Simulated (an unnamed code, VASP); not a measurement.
## Si2W: VASP beside the unnamed code

```
CELL_PARAMETERS angstrom
-1.55019 1.55019 4.26752
1.55019 -1.55019 4.26752
1.55019 1.55019 -4.26752
ATOMIC_POSITIONS crystal
Si 0.35576 0.35576 0.00000
Si 0.64424 0.64424 0.00000
W 0.00000 0.00000 0.00000
```

Alike in both runs: task single point; functional PBE; k mesh 18 × 18 × 18; occupations gaussian, width 0.15 eV; no spin polarisation.

```csv
,VASP,unnamed code
version,VASP 6.6.1,unnamed code
potentials or method,"VASP PAW PBE potentials, release 64 (Si, W_sv)","scalar-relativistic, plane waves, PAW"
plane-wave cutoff (eV),520,420
valence electrons in the cell,22,22
```

```tsv
	VASP	unnamed code	unnamed code less VASP
gap on the k mesh at the Fermi level (eV)	none	none	-
pressure (GPa)	12.2	12.1	-0.08
traceless stress, the component that is largest in VASP (GPa)	-19.57	-19.44	+0.134
rms of the force components (eV/Å)	1.315	1.315	0.0000
```

Atom by atom the forces differ by 0.000 eV/Å (rms over components). A gap of «none» marks a metal or a gap that the smearing closes. With one functional, cell and mesh, what is left measures potentials, basis and numerics.

Neither program's run includes spin-orbit coupling.

Run times:

|  | VASP | unnamed code |
| --- | --- | --- |
| wall time | not given | 15 s |
| run on | 1 core | 2 threads |
| processor | Intel Xeon Platinum 8259CL (Skylake/Cascade Lake) | Arm Neoverse N1 |
| launch command | `mpirun -np 1 vasp_std > vasp.out` | `dft run input.yaml --threads 2 --pin off --max-ram 4096MiB --backend cpu --events-out ev --progress --plain --runs-dir out` |

Each run was timed once on a shared host, so it is rough. A time includes anything else that the run computed. The unnamed code was a development build.
